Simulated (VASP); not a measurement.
# SiGe3 (R3m) in VASP: notebook

SiGe3 is run at these levels: r2SCAN; tasks: single point.

Everything below comes from runs of VASP 6.6.1. Logs are shortened: lines on timing, memory, paths and dates and some standing lists are left out, and cuts for length are marked.

## 1. The cell of the first run

Symmetry: R3m, No. 160, trigonal system. The conventional cell has a = 3.887 Å, b = 3.887 Å, c = 19.006 Å, α = 90.00°, β = 90.00°, γ = 120.00°. Within 3.1 Å of Si (site symmetry 3m) lie 4 Ge at 2.35 to 2.37 Å. Ge (site symmetry 3m) has 4 Ge at 2.39 to 2.41 Å within 3.2 Å. Within 3.1 Å of Ge (site symmetry 3m) lie 3 Si at 2.37 Å and 1 Ge at 2.41 Å. Within 3.1 Å of Ge (site symmetry 3m) lie 1 Si at 2.35 Å and 3 Ge at 2.39 Å.

## 2. Single point, r2SCAN (20.72 Å³/atom)

Contents of POSCAR:

```
SiGe3
1.0
    1.9433907539      1.1220171749      6.3351720181
   -1.9433907539      1.1220171749      6.3351720181
    0.0000000000     -2.2440343498      6.3351720182
Si Ge
1 3
Direct
    1.0000856422      0.0000856422      0.0000856422
    0.5000462098      0.5000462098      0.5000462098
    0.3734068851      0.3734068851      0.3734068851
    0.8764612630      0.8764612630      0.8764612630
```

Contents of INCAR.step1:

```
PREC     = Accurate       # precision mode
ENCUT    = 520            # plane-wave cutoff, eV
ISMEAR   = 0              # smearing method
SIGMA    = 0.01           # smearing width, eV
LREAL    = False          # projectors in reciprocal space
LASPH    = True           # aspherical terms in the spheres
NELM     = 80             # most SCF steps
NBANDS   = 31             # bands
GGA      = PE             # functional
ALGO     = Normal         # electronic algorithm
EDIFF    = 1E-4           # SCF threshold, eV
LWAVE    = True           # write WAVECAR
LCHARG   = False          # write CHGCAR
```

Contents of INCAR.step2:

```
PREC     = Accurate       # precision mode
ENCUT    = 520            # plane-wave cutoff, eV
EDIFF    = 1E-7           # SCF threshold, eV
ISMEAR   = 0              # smearing method
SIGMA    = 0.01           # smearing width, eV
LREAL    = False          # projectors in reciprocal space
LASPH    = True           # aspherical terms in the spheres
NELM     = 80             # most SCF steps
ALGO     = Normal         # electronic algorithm
ISIF     = 2              # what is computed and relaxed
LWAVE    = False          # write WAVECAR
LCHARG   = False          # write CHGCAR
METAGGA  = R2SCAN         # meta-GGA
LMIXTAU  = True         
NBANDS   = 31             # bands
ISTART   = 1
```

Contents of KPOINTS:

```
regular mesh
0
Gamma
  6 6 6
```

Potentials or basis: VASP PAW PBE potentials, release 64 (Si, Ge_d).

Run with:

```bash
> cat potpaw_PBE.64/Si/POTCAR potpaw_PBE.64/Ge_d/POTCAR > POTCAR
> cp INCAR.step1 INCAR
> mpirun -np 1 vasp_std > vasp.out
> cp INCAR.step2 INCAR
> mpirun -np 1 vasp_std > vasp.out
```

OUTCAR:

```text
PREC = Accurate
   ENCUT = 520
   EDIFF = 1E-7
   ISMEAR = 0
   LREAL = False
   LASPH = True
   NELM = 80
   ISIF = 2
   METAGGA = R2SCAN
   ISTART = 1

 ion  position               nearest neighbor table
   1  0.000  0.000  0.000-   4 2.35   3 2.37   3 2.37   3 2.37
   2  0.500  0.500  0.500-   4 2.39   4 2.39   4 2.39   3 2.41
   3  0.373  0.373  0.373-   1 2.37   1 2.37   1 2.37   2 2.41
   4  0.876  0.876  0.876-   1 2.35   2 2.39   2 2.39   2 2.39

  LATTYP: Found a trigonal (rhomboedric) cell.
 ALAT       =     6.7208700822
 COS(alpha) =     0.8327757491

  Lattice vectors:

 A1 = (   1.9433907539,   1.1220171749,   6.3351720181)
 A2 = (  -1.9433907539,   1.1220171749,   6.3351720181)
 A3 = (   0.0000000000,  -2.2440343498,   6.3351720182)

Analysis of symmetry for initial positions (statically):
=====================================================================
 Subroutine PRICEL returns:
 Original cell was already a primitive cell.

 Routine SETGRP: Setting up the symmetry group for a
 trigonal (rhombohedral) supercell.

 Subroutine GETGRP returns: Found  6 space group operations
 (whereof  6 operations were pure point group operations)
 out of a pool of 12 trial point group operations.

The static configuration has the point symmetry C_3v.

Analysis of symmetry for dynamics (positions and initial velocities):
=====================================================================
 Subroutine PRICEL returns:
 Original cell was already a primitive cell.

 Routine SETGRP: Setting up the symmetry group for a
 trigonal (rhombohedral) supercell.

 Subroutine GETGRP returns: Found  6 space group operations
 (whereof  6 operations were pure point group operations)
 out of a pool of 12 trial point group operations.

The dynamic configuration has the point symmetry C_3v.

 Subroutine INISYM returns: Found  6 space group operations
 (whereof  6 operations are pure point group operations),
 and found     1 'primitive' translations

----------------------------------------------------------------------------------------

                                     Primitive cell

  volume of cell :      82.8837

  direct lattice vectors                    reciprocal lattice vectors
     1.943390754  1.122017175  6.335172018     0.257282278  0.148541992  0.052616303
    -1.943390754  1.122017175  6.335172018    -0.257282278  0.148541992  0.052616303
     0.000000000 -2.244034350  6.335172018     0.000000000 -0.297083985  0.052616303

  length of vectors
     6.720870082  6.720870082  6.720870082     0.301707424  0.301707424  0.301707424

  position of ions in fractional coordinates (direct lattice)
     0.000085642  0.000085642  0.000085642
     0.500046210  0.500046210  0.500046210
     0.373406885  0.373406885  0.373406885
     0.876461263  0.876461263  0.876461263

  ion indices of the primitive-cell ions
   primitive index   ion index
                 1           1
                 2           2
                 3           3
                 4           4

----------------------------------------------------------------------------------------

 KPOINTS: regular mesh

Automatic generation of k-mesh.
 Grid dimensions read from file:
 generate k-points for:    6    6    6

 Generating k-lattice:

  Cartesian coordinates                     Fractional coordinates (reciprocal lattice)
     0.042880380  0.024756999  0.008769384     0.166666667 -0.000000000 -0.000000000
    -0.042880380  0.024756999  0.008769384    -0.000000000  0.166666667 -0.000000000
     0.000000000 -0.049513997  0.008769384     0.000000000  0.000000000  0.166666667

  Length of vectors
     0.050284571  0.050284571  0.050284571

  Shift w.r.t. Gamma in fractional coordinates (k-lattice)
     0.000000000  0.000000000  0.000000000

 Subroutine IBZKPT returns following result:
 ===========================================

 Found     32 irreducible k-points:

 Following reciprocal coordinates:
            Coordinates               Weight
  0.000000  0.000000  0.000000      1.000000
  0.166667 -0.000000  0.000000      6.000000
  0.333333  0.000000  0.000000      6.000000
  0.500000 -0.000000  0.000000      3.000000
  0.166667  0.166667  0.000000      6.000000
  0.333333  0.166667  0.000000     12.000000
[... 16 lines left out ...]
  0.500000  0.500000  0.166667      6.000000
 -0.333333  0.500000  0.166667     12.000000
 [... further k-points ...]
   k-points           NKPTS =     32   k-points in BZ     NKDIM =     32   number of bands    NBANDS=     31
   number of dos      NEDOS =    301   number of ions     NIONS =      4
   total plane-waves  NPLWV = 125000
   dimension x,y,z NGX =    50 NGY =   50 NGZ =   50
   dimension x,y,z NGXF=   100 NGYF=  100 NGZF=  100
   ions per type =               1   3
   NGX,Y,Z   is equivalent  to a cutoff of  12.37, 12.37, 12.37 a.u.
   NGXF,Y,Z  is equivalent  to a cutoff of  24.74, 24.74, 24.74 a.u.
 SYSTEM =  unknown system
   PREC   = accura    normal or accurate (medium, high low for compatibility)
   ISTART =      1    job   : 0-new  1-cont  2-samecut
   ICHARG =      0    charge: 1-file 2-atom 10-const
   ISPIN  =      1    spin polarized calculation?
   LNONCOLLINEAR =      F non collinear calculations
   LSORBIT =      F    spin-orbit coupling
   LASPH  =      T    aspherical Exc in radial PAW
   ENCUT  =  520.0 eV  38.22 Ry    6.18 a.u.  12.50 12.50 12.50*2*pi/ulx,y,z
   NELM   =     80;   NELMIN=  2; NELMDL=  0     # of ELM steps
   EDIFF  = 0.1E-06   stopping-criterion for ELM
   LREAL  =      F    real-space projection
   EDIFFG = 0.1E-05   stopping-criterion for IOM
   NSW    =      0    number of steps for IOM
   IBRION =     -1    ionic relax: 0-MD 1-quasi-New 2-CG
   NFREE  =      0    steps in history (QN), initial steepest desc. (CG)
   ISIF   =      2    stress and relaxation
   ISYM   =      2    0-nonsym 1-usesym 2-fastsym
   POTIM  = 0.5000    time-step for ionic-motion
   TEBEG  =    0.0;   TEEND  =   0.0 temperature during run
   PSTRESS=    0.0 pullay stress
   NELECT =      46.0000    total number of electrons
   NUPDOWN=      -1.0000    fix difference up-down
   EMIN   =  10.00;   EMAX   =-10.00  energy-range for DOS
   EFERMI =   0.00;   METHOD = LEGACY
   ISMEAR =     0;   SIGMA  =   0.01  broadening in eV -4-tet -1-fermi 0-gaus
   EFERMI_NEDOS =   21; number of points for ismear=-14 and -15
   IALGO  =     38    algorithm
   IMIX   =      4    mixing-type and parameters
     AMIX     =   0.40;   BMIX     =  1.00
     AMIX_MAG =   1.60;   BMIX_MAG =  1.00
  volume/ion in A,a.u.               =      20.72       139.83
  Fermi-wavevector in a.u.,A,eV,Ry     =   1.345357  2.542357 24.626362  1.809987
  Thomas-Fermi vector in A             =   2.473277
   LORBIT       =      0    0 simple, 1 ext, 2 COOP (PROOUT), +10 PAW based schemes
   METAGGA = R2SCAN    functional components
   LHFCALC =     F    Hartree Fock is set to
   AEXX    =    0.0000 exact exchange contribution
   IVDW    =     0    specifies the selected vdW correction
   LEPSILON=     F    determine dielectric tensor
   LRPA    =     F    only Hartree local field effects (RPA)
 non-spin polarized calculation
 Gauss-broadening in eV      SIGMA  =   0.01
  energy-cutoff  :      520.00
  volume of cell :       82.88
 maximum number of plane-waves:      2249
 NGX is ok and might be reduce to    50
   NGX = 25   NGY = 25   NGZ = 25

 number of electron      45.9999986 magnetization

 Free energy of the ion-electron system (eV)
  ---------------------------------------------------
  ext. energy  EPLUGINS =         0.00000000
  ---------------------------------------------------
  free energy    TOTEN  =       -50.22611250 eV

  energy without entropy =      -50.22611250  energy(sigma->0) =      -50.22611250

 E-fermi :   5.6962     XC(G=0): -10.8970

 val. band max:        5.6396122711   @ k =   0.0000   0.0000   0.0000
 cond. band min:       6.3299515779   @ k =   0.5000   0.5000   0.0000
 fundamental gap:      0.6903393069
 Fermi energy:         5.6962361403

 k-point     1 :       0.0000    0.0000    0.0000
  band No.  band energies     occupation
      1     -19.8150      2.00000
      2     -19.8150      2.00000
      3     -19.7920      2.00000
      4     -19.7297      2.00000
      5     -19.7297      2.00000
      6     -19.6259      2.00000
[... 23 lines left out ...]
     30       9.5414      0.00000
     31      13.2446      0.00000

 k-point     2 :       0.1667   -0.0000    0.0000
  band No.  band energies     occupation
      1     -19.8249      2.00000
      2     -19.8224      2.00000
      3     -19.7849      2.00000
      4     -19.7162      2.00000
      5     -19.7131      2.00000
      6     -19.6268      2.00000
[... 23 lines left out ...]
     30      10.6531      0.00000
     31      13.3439      0.00000

 k-point     3 :       0.3333    0.0000    0.0000
  band No.  band energies     occupation
      1     -19.8302      2.00000
      2     -19.8268      2.00000
      3     -19.7793      2.00000
      4     -19.7082      2.00000
      5     -19.6882      2.00000
      6     -19.6298      2.00000
[... 23 lines left out ...]
     30      12.7105      0.00000
     31      12.9905      0.00000

 k-point     4 :       0.5000   -0.0000    0.0000
  band No.  band energies     occupation
      1     -19.8321      2.00000
      2     -19.8228      2.00000
      3     -19.7743      2.00000
      4     -19.7186      2.00000
      5     -19.6786      2.00000
      6     -19.6316      2.00000
[... 635 lines left out ...]
     30      13.0561      0.00000
     31      13.3824      0.00000

 k-point    23 :       0.5000    0.5000    0.1667
  band No.  band energies     occupation
      1     -19.8301      2.00000
      2     -19.8253      2.00000
      3     -19.7806      2.00000
      4     -19.7093      2.00000
      5     -19.6887      2.00000
      6     -19.6260      2.00000
[... 23 lines left out ...]
     30      13.8009      0.00000
     31      14.0032      0.00000

 k-point    24 :      -0.3333    0.5000    0.1667
  band No.  band energies     occupation
      1     -19.8458      2.00000
      2     -19.8207      2.00000
      3     -19.7694      2.00000
      4     -19.6970      2.00000
      5     -19.6786      2.00000
      6     -19.6233      2.00000
[... 23 lines left out ...]
     30      13.6513      0.00000
     31      14.0250      0.00000

 [... further k-points ...]

------------------------ aborting loop because EDIFF is reached ----------------------------------------

  FORCE on cell =-STRESS in cart. coord.  units (eV):
  Direction    XX          YY          ZZ          XY          YZ          ZX
  --------------------------------------------------------------------------------------
  -------------------------------------------------------------------------------------
  Total        2.9049511      2.9049511      2.9021162      0.0000000     -0.0000000      0.0000000
  in kB       56.1539249     56.1539249     56.0991248      0.0000000     -0.0000000      0.0000000
  external PRESSURE =      56.1356582 kB  Pullay stress =       0.0000000 kB

 VOLUME and BASIS-vectors are now :
 -----------------------------------------------------------------------------
  energy-cutoff  :      520.00
  volume of cell :       82.88
      direct lattice vectors                 reciprocal lattice vectors
     1.943390754  1.122017175  6.335172018     0.257282278  0.148541992  0.052616303
    -1.943390754  1.122017175  6.335172018    -0.257282278  0.148541992  0.052616303
     0.000000000 -2.244034350  6.335172018     0.000000000 -0.297083985  0.052616303

 POSITION                                       TOTAL-FORCE (eV/Angst)
 -----------------------------------------------------------------------------------
      0.00000      0.00000      0.00163         0.000000      0.000000      0.033055
      0.00000      0.00000      9.50364         0.000000     -0.000000     -0.034563
      0.00000      0.00000      7.09679         0.000000      0.000000     -0.012273
      0.00000      0.00000     16.65760         0.000000      0.000000      0.013781
 -----------------------------------------------------------------------------------
    total drift:                                0.000000      0.000000     -0.000079

  FREE ENERGIE OF THE ION-ELECTRON SYSTEM (eV)
  ---------------------------------------------------
  free  energy   TOTEN  =       -50.2261125020 eV

  energy  without entropy=      -50.2261125020  energy(sigma->0) =      -50.22611250
```

Wall time 6.2 min (1 thread of Intel Xeon 6975P-C (Granite Rapids), shared host); peak memory 0.41 GiB.

What came out:

```yaml
Free_energy: -50.2261 eV
Pressure: 5.6 GPa
Largest_force: 0.035 eV/Å
Band_gap_on_the_k_mesh: 0.69 eV (least direct gap 0.93 eV)
```

Forces in eV/Å, atoms in the order of the input:
```
Si   0.000  0.000  0.033
Ge   0.000  0.000 -0.035
Ge   0.000  0.000 -0.012
Ge   0.000  0.000  0.014
```

Caveat: the cell stands under pressure; the PAW data sets were made with another functional, which shifts forces and pressure a little.

(Continued in part 2 of 2.)
